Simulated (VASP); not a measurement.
# Sb2AsS2 in VASP: further runs

The runs below take Sb2AsS2 through single point, with PBE.

All numbers are computed with VASP 6.6.1; they aren't measurements. Logs are shortened: lines on timing, memory, paths and dates and some standing lists are left out, and cuts for length are marked.

## Step 1: The cell of the first run

The cell holds a disordered packing, 10 atoms: a = 7.545 Å, b = 6.101 Å, c = 6.302 Å, α = 97.43°, β = 110.55°, γ = 89.34°.

## Step 2: Single point, PBE

INCAR

```
ALGO = Normal
EDIFF = 1E-6
ENCUT = 400
GGA = PE
GGA_COMPAT = F
ISIF = 2
ISMEAR = 0
LASPH = T
LCHARG = T
LELF = T
LREAL = F
LVHAR = T
LWAVE = F
NBANDS = 38
NELM = 120
PREC = Accurate
SIGMA = 0.025
```

KPOINTS

```
k-points
0
Gamma
  2 3 3
```

POSCAR

```
Sb2AsS2
1.0
    7.4684510000     -0.3956600000     -0.9946500000
    0.3984880000      6.0882080000      0.0348530000
   -1.4643600000     -0.7557450000      6.0823640000
Sb As S
4 2 4
Direct
    0.4459201171      0.7905122935      0.1118995377
    0.2687511521      0.3462134030      0.7688640071
    0.5861359456      0.0461018937      0.6413133658
    0.0278713668      0.9173353291      0.7976522561
    0.6608999388      0.2504095105      0.1495021675
    0.8783458580      0.7669529151      0.2501287489
    0.8615219514      0.4633651485      0.6056508857
    0.4628973378      0.4743032883      0.4465727379
    0.1838479164      0.0431175701      0.3088892006
    0.0023567514      0.3703313179      0.0520554155
```

Potentials or basis: VASP PAW PBE potentials, release 64 (Sb, As, S).

The run is started by

```console
$ cat potpaw_PBE.64/Sb/POTCAR potpaw_PBE.64/As/POTCAR potpaw_PBE.64/S/POTCAR > POTCAR
$ mpirun -np 1 vasp_std > vasp.out
```

OUTCAR:

```text
EDIFF = 1E-6
   ENCUT = 400
   GGA = PE
   ISIF = 2
   ISMEAR = 0
   LASPH = T
   LREAL = F
   NELM = 120
   PREC = Accurate

 ion  position               nearest neighbor table
   1  0.446  0.791  0.112-   9 3.00   8 3.01   6 3.07   5 3.20   2 3.22   4 3.23   3 3.30
   2  0.269  0.346  0.769-   7 2.99   8 3.07   9 3.09  10 3.11   5 3.19   1 3.22   3 3.26   4 3.26

   3  0.586  0.046  0.641-   9 3.02   8 3.03   5 3.14   4 3.25   2 3.26   1 3.30
   4  0.028  0.917  0.798-   7 2.98   9 3.01  10 3.05   1 3.23   6 3.24   3 3.25   2 3.26
   5  0.661  0.250  0.150-   3 3.14   2 3.19   1 3.20
   6  0.878  0.767  0.250-   9 2.76   1 3.07   4 3.24
   7  0.862  0.463  0.606-  10 2.77   4 2.98   2 2.99
   8  0.463  0.474  0.447-   1 3.01   3 3.03   2 3.07
   9  0.184  0.043  0.309-   6 2.76  10 2.77   1 3.00   4 3.01   3 3.02   2 3.09
  10  0.002  0.370  0.052-   7 2.77   9 2.77   4 3.05   2 3.11

  LATTYP: Found a triclinic cell.
 ALAT       =     6.3016388776
 B/A-ratio  =     2.7430047777
 C/A-ratio  =     1.2621470880
 COS(alpha) =     0.0099668137
 COS(beta)  =     0.4593581790
 COS(gamma) =     0.8366736211

  Lattice vectors:

 A1 = (   1.4643600000,   0.7557450000,  -6.0823640000)
 A2 = (   9.9986830000,  -4.9723780000, -13.1942310000)
 A3 = (  -6.0040910000,   1.1514050000,  -5.0877140000)

Analysis of symmetry for initial positions (statically):
=====================================================================
 Subroutine PRICEL returns:
 Original cell was already a primitive cell.

 Routine SETGRP: Setting up the symmetry group for a
 triclinic supercell.

 Subroutine GETGRP returns: Found  1 space group operations
 (whereof  1 operations were pure point group operations)
 out of a pool of  2 trial point group operations.

The static configuration has the point symmetry C_1 .

Analysis of symmetry for dynamics (positions and initial velocities):
=====================================================================
 Subroutine PRICEL returns:
 Original cell was already a primitive cell.

 Routine SETGRP: Setting up the symmetry group for a
 triclinic supercell.

 Subroutine GETGRP returns: Found  1 space group operations
 (whereof  1 operations were pure point group operations)
 out of a pool of  2 trial point group operations.

The dynamic configuration has the point symmetry C_1 .

 Subroutine INISYM returns: Found  1 space group operations
 (whereof  1 operations are pure point group operations),
 and found     1 'primitive' translations

----------------------------------------------------------------------------------------

                                     Primitive cell

  volume of cell :     269.1698

  direct lattice vectors                    reciprocal lattice vectors
     7.468451000 -0.395660000 -0.994650000     0.137671624 -0.009194147  0.032002752
     0.398488000  6.088208000  0.034853000     0.011733302  0.163351607  0.023121592
    -1.464360000 -0.755745000  6.082364000     0.022446230 -0.002439553  0.169510684

  length of vectors
     7.544775397  6.101334614  6.301638878     0.141641042  0.165396572  0.171007768

  position of ions in fractional coordinates (direct lattice)
     0.445920117  0.790512294  0.111899538
     0.268751152  0.346213403  0.768864007
     0.586135946  0.046101894  0.641313366
     0.027871367  0.917335329  0.797652256
     0.660899939  0.250409510  0.149502168
     0.878345858  0.766952915  0.250128749
     0.861521951  0.463365149  0.605650886
     0.462897338  0.474303288  0.446572738
     0.183847916  0.043117570  0.308889201
     0.002356751  0.370331318  0.052055415

  ion indices of the primitive-cell ions
   primitive index   ion index
                 1           1
                 2           2
                 3           3
                 4           4
                 5           5
                 6           6
                 7           7
                 8           8
                 9           9
                10          10

----------------------------------------------------------------------------------------

 KPOINTS: k-points

Automatic generation of k-mesh.
 Grid dimensions read from file:
 generate k-points for:    2    3    3

 Generating k-lattice:

  Cartesian coordinates                     Fractional coordinates (reciprocal lattice)
     0.068835812 -0.004597074  0.016001376     0.500000000 -0.000000000 -0.000000000
     0.003911101  0.054450536  0.007707197     0.000000000  0.333333333  0.000000000
     0.007482077 -0.000813184  0.056503561     0.000000000 -0.000000000  0.333333333

  Length of vectors
     0.070820521  0.055132191  0.057002589

  Shift w.r.t. Gamma in fractional coordinates (k-lattice)
     0.000000000  0.000000000  0.000000000

 Subroutine IBZKPT returns following result:
 ===========================================

 Found     10 irreducible k-points:

 Following reciprocal coordinates:
            Coordinates               Weight
  0.000000  0.000000  0.000000      1.000000
  0.500000  0.000000 -0.000000      1.000000
  0.000000  0.333333  0.000000      2.000000
  0.500000  0.333333 -0.000000      2.000000
 -0.000000 -0.000000  0.333333      2.000000
  0.500000  0.000000  0.333333      2.000000
 -0.000000  0.333333  0.333333      2.000000
  0.500000  0.333333  0.333333      2.000000
 -0.000000 -0.333333  0.333333      2.000000
  0.500000 -0.333333  0.333333      2.000000
   k-points           NKPTS =     10   k-points in BZ     NKDIM =     10   number of bands    NBANDS=     38
   number of dos      NEDOS =    301   number of ions     NIONS =     10
   total plane-waves  NPLWV =  84000
   dimension x,y,z NGX =    50 NGY =   40 NGZ =   42
   dimension x,y,z NGXF=   100 NGYF=   80 NGZF=   84
   ions per type =               4   2   4
   NGX,Y,Z   is equivalent  to a cutoff of  11.02, 10.90, 11.08 a.u.
   NGXF,Y,Z  is equivalent  to a cutoff of  22.03, 21.80, 22.16 a.u.
 SYSTEM =  unknown system
   PREC   = accura    normal or accurate (medium, high low for compatibility)
   ISTART =      0    job   : 0-new  1-cont  2-samecut
   ICHARG =      2    charge: 1-file 2-atom 10-const
   ISPIN  =      1    spin polarized calculation?
   LNONCOLLINEAR =      F non collinear calculations
   LSORBIT =      F    spin-orbit coupling
   LASPH  =      T    aspherical Exc in radial PAW
   ENCUT  =  400.0 eV  29.40 Ry    5.42 a.u.  12.30  9.95 10.28*2*pi/ulx,y,z
   NELM   =    120;   NELMIN=  2; NELMDL= -5     # of ELM steps
   EDIFF  = 0.1E-05   stopping-criterion for ELM
   LREAL  =      F    real-space projection
   EDIFFG = 0.1E-04   stopping-criterion for IOM
   NSW    =      0    number of steps for IOM
   IBRION =     -1    ionic relax: 0-MD 1-quasi-New 2-CG
   NFREE  =      0    steps in history (QN), initial steepest desc. (CG)
   ISIF   =      2    stress and relaxation
   ISYM   =      2    0-nonsym 1-usesym 2-fastsym
   POTIM  = 0.5000    time-step for ionic-motion
   TEBEG  =    0.0;   TEEND  =   0.0 temperature during run
   PSTRESS=    0.0 pullay stress
   NELECT =      54.0000    total number of electrons
   NUPDOWN=      -1.0000    fix difference up-down
   EMIN   =  10.00;   EMAX   =-10.00  energy-range for DOS
   EFERMI =   0.00;   METHOD = LEGACY
   ISMEAR =     0;   SIGMA  =   0.03  broadening in eV -4-tet -1-fermi 0-gaus
   EFERMI_NEDOS =   21; number of points for ismear=-14 and -15
   IALGO  =     38    algorithm
   IMIX   =      4    mixing-type and parameters
     AMIX     =   0.40;   BMIX     =  1.00
     AMIX_MAG =   1.60;   BMIX_MAG =  1.00
  volume/ion in A,a.u.               =      26.92       181.64
  Fermi-wavevector in a.u.,A,eV,Ry     =   0.958364  1.811046 12.496438  0.918462
  Thomas-Fermi vector in A             =   2.087465
   LORBIT       =      0    0 simple, 1 ext, 2 COOP (PROOUT), +10 PAW based schemes
   GGA     = PE    functional components
   LHFCALC =     F    Hartree Fock is set to
   AEXX    =    0.0000 exact exchange contribution
   IVDW    =     0    specifies the selected vdW correction
   LEPSILON=     F    determine dielectric tensor
   LRPA    =     F    only Hartree local field effects (RPA)
 non-spin polarized calculation
 Gauss-broadening in eV      SIGMA  =   0.03
  energy-cutoff  :      400.00
  volume of cell :      269.17
 maximum number of plane-waves:      4899
 NGX is ok and might be reduce to    50

 number of electron      53.9999999 magnetization

 Free energy of the ion-electron system (eV)
  ---------------------------------------------------
  ext. energy  EPLUGINS =         0.00000000
  ---------------------------------------------------
  free energy    TOTEN  =       -37.27913032 eV

  energy without entropy =      -37.27444506  energy(sigma->0) =      -37.27678769

 E-fermi :   4.7688     XC(G=0):  -9.3269

 val. band max:        4.7598332496   @ k =   0.5000   0.0000   0.3333
 cond. band min:       4.7780285927   @ k =  -0.0000  -0.0000   0.3333
 fundamental gap:      0.0181953431
 Fermi energy:         4.7688428207

 k-point     1 :       0.0000    0.0000    0.0000
  band No.  band energies     occupation
      1      -8.9221      2.00000
      2      -7.6718      2.00000
      3      -7.3848      2.00000
      4      -6.5927      2.00000
      5      -5.8258      2.00000
      6      -5.1301      2.00000
[... 30 lines left out ...]
     37       7.8640      0.00000
     38       8.2466      0.00000

 k-point     2 :       0.5000    0.0000   -0.0000
  band No.  band energies     occupation
      1      -8.6513      2.00000
      2      -8.2498      2.00000
      3      -7.0527      2.00000
      4      -6.7426      2.00000
      5      -5.9529      2.00000
      6      -5.0449      2.00000
[... 30 lines left out ...]
     37       7.6735      0.00000
     38       8.1793      0.00000
[... 285 lines left out ...]
     37       7.4063      0.00000
     38       7.6468      0.00000

 k-point    10 :       0.5000   -0.3333    0.3333
  band No.  band energies     occupation
      1      -8.4279      2.00000
      2      -8.0119      2.00000
      3      -7.4345      2.00000
      4      -6.8433      2.00000
      5      -5.9509      2.00000
      6      -5.3100      2.00000
[... 30 lines left out ...]
     37       7.6147      0.00000
     38       7.8796      0.00000

------------------------ aborting loop because EDIFF is reached ----------------------------------------

  FORCE on cell =-STRESS in cart. coord.  units (eV):
  Direction    XX          YY          ZZ          XY          YZ          ZX
  --------------------------------------------------------------------------------------
  -------------------------------------------------------------------------------------
  Total      -10.1585788    -11.5680070    -10.9460455     -1.0595808     -0.8465538      0.6495683
  in kB      -60.4668408    -68.8561713    -65.1540741     -6.3069357     -5.0389368      3.8664209
  external PRESSURE =     -64.8256954 kB  Pullay stress =       0.0000000 kB

 VOLUME and BASIS-vectors are now :
 -----------------------------------------------------------------------------
  energy-cutoff  :      400.00
  volume of cell :      269.17
      direct lattice vectors                 reciprocal lattice vectors
     7.468451000 -0.395660000 -0.994650000     0.137671624 -0.009194147  0.032002752
     0.398488000  6.088208000  0.034853000     0.011733302  0.163351607  0.023121592
    -1.464360000 -0.755745000  6.082364000     0.022446230 -0.002439553  0.169510684

 POSITION                                       TOTAL-FORCE (eV/Angst)
 -----------------------------------------------------------------------------------
      3.48148      4.55180      0.26463         0.275903     -0.095526      0.335258
      1.01922      1.42042      4.42126        -0.443777      0.135127     -0.219542
      3.45679     -0.43590      3.31931         0.112126      0.294540      0.136557
     -0.59435      4.97108      4.85586        -0.564790     -0.034634     -0.257751
      4.81676      1.15007      0.26069         0.086929     -0.169714     -0.246411
      6.49923      4.13281      0.67446         0.418647      0.183511      0.155221
      5.73199      2.02248      2.84303         0.747878      0.102187      0.198152
      2.99219      2.36701      2.27233         0.186123     -0.068123      0.318620
      0.93792     -0.04367      1.69742        -0.466035     -0.476643     -0.346739
      0.08895      2.21438      0.32718        -0.353003      0.129276     -0.073366
 -----------------------------------------------------------------------------------
    total drift:                                0.000327     -0.001484      0.000359

  FREE ENERGIE OF THE ION-ELECTRON SYSTEM (eV)
  ---------------------------------------------------
  free  energy   TOTEN  =       -37.2791303188 eV

  energy  without entropy=      -37.2744450606  energy(sigma->0) =      -37.27678769
```

It took 91 s on 1 thread of Intel Xeon 8481C, shared host; peak memory 0.29 GiB.

What came out:

- Free energy: -37.2791 eV
- Pressure: -6.5 GPa
- Largest force: 0.780 eV/Å
- Band gap on the k mesh: zero (bands 27 and 28 overlap by 0.02 eV)

Forces in eV/Å, atoms in the order of the input:
```
Sb   0.276 -0.096  0.335
Sb  -0.444  0.135 -0.220
Sb   0.112  0.295  0.137
Sb  -0.565 -0.035 -0.258
As   0.087 -0.170 -0.246
As   0.419  0.184  0.155
S    0.748  0.102  0.198
S    0.186 -0.068  0.319
S   -0.466 -0.477 -0.347
S   -0.353  0.129 -0.073
```

Stress tensor (GPa, compression positive):
```
-6.05 -0.63  0.39
-0.63 -6.89 -0.50
 0.39 -0.50 -6.52
```

Levels at points of the mesh, in eV from the Fermi level:
| k point | band 24 | band 25 | band 26 | band 27 | band 28 | band 29 | band 30 | band 31 |
| --- | --- | --- | --- | --- | --- | --- | --- | --- |
| (0.00, 0.00, 0.00) | -0.77 | -0.66 | -0.41 | -0.05 | 0.33 | 0.45 | 0.64 | 1.23 |
| (0.50, 0.00, 0.00) | -0.84 | -0.53 | -0.44 | -0.19 | 0.03 | 0.44 | 1.15 | 1.24 |

Caveat: the k points lie up to 0.44 Å⁻¹ apart; spin-orbit coupling is left out, which moves the levels of the heavy elements.

## Step 3: Single point, PBE

This run uses another cell than the first one, of 26.48 Å³/atom.

INCAR

```
PREC     = Accurate       # precision mode
ENCUT    = 400            # plane-wave cutoff, eV
EDIFF    = 1E-6           # SCF threshold, eV
ISMEAR   = 0              # smearing method
SIGMA    = 0.025          # smearing width, eV
LREAL    = F              # projectors in reciprocal space
LASPH    = T              # aspherical terms in the spheres
NELM     = 120            # most SCF steps
ALGO     = Normal         # electronic algorithm
ISIF     = 2              # what is computed and relaxed
LWAVE    = F              # write WAVECAR
LCHARG   = T              # write CHGCAR
GGA      = PE             # functional
LELF     = T              # ELF
LVHAR    = T            
NBANDS   = 38             # bands
GGA_COMPAT= F
```

KPOINTS

```
Automatic mesh
0
Gamma
  2 3 3
```

POSCAR

```
Sb2AsS2
1.0
    7.4275390000     -0.3934930000     -0.9892020000
    0.3963050000      6.0548570000      0.0346620000
   -1.4563380000     -0.7516050000      6.0490440000
Sb As S
4 2 4
Direct
    0.4462049421      0.7888879779      0.1114074201
    0.2682438559      0.3469996072      0.7692324041
    0.5853758069      0.0471325234      0.6413919640
    0.0279552057      0.9165255999      0.7971384792
    0.6604204931      0.2508612352      0.1497183556
    0.8788958572      0.7680333274      0.2526561170
    0.8651953710      0.4653989187      0.6052841299
    0.4640586102      0.4751375748      0.4465926329
    0.1810869763      0.0370027221      0.3057160786
    0.0027511647      0.3694910646      0.0512982148
```

Potentials or basis: VASP PAW PBE potentials, release 64 (Sb, As, S).

The run is started by

```console
$ cat potpaw_PBE.64/Sb/POTCAR potpaw_PBE.64/As/POTCAR potpaw_PBE.64/S/POTCAR > POTCAR
$ mpirun -np 1 vasp_std > vasp.out
```

Wall time 87 s (1 thread of Intel Xeon (Emerald Rapids), shared host); peak memory 0.29 GiB.

Results (log left out):

- Free energy: -37.5071 eV
- Pressure: -5.9 GPa
- Largest force: 0.824 eV/Å
- Band gap on the k mesh: zero (filled and empty bands touch)

Forces on the atoms (eV/Å):
```
Sb   0.252 -0.098  0.333
Sb  -0.449  0.138 -0.243
Sb   0.130  0.263  0.153
Sb  -0.588 -0.018 -0.278
As   0.115 -0.182 -0.257
As   0.460  0.182  0.170
S    0.785  0.135  0.212
S    0.122 -0.066  0.346
S   -0.469 -0.506 -0.345
S   -0.357  0.151 -0.091
```

Stress tensor (GPa, compression positive):
```
-5.39 -0.63  0.49
-0.63 -6.29 -0.44
 0.49 -0.44 -5.95
```

Levels at points of the mesh, in eV from the Fermi level:
| k point | band 24 | band 25 | band 26 | band 27 | band 28 | band 29 | band 30 | band 31 |
| --- | --- | --- | --- | --- | --- | --- | --- | --- |
| (0.00, 0.00, 0.00) | -0.75 | -0.67 | -0.41 | -0.07 | 0.37 | 0.48 | 0.65 | 1.24 |
| (0.50, 0.00, 0.00) | -0.81 | -0.54 | -0.44 | -0.21 | 0.02 | 0.47 | 1.16 | 1.27 |

Caveat: the k points lie up to 0.45 Å⁻¹ apart; spin-orbit coupling is left out, which moves the levels of the heavy elements.

The gap in the log of VASP goes by the Fermi energy; the results here count the filled bands.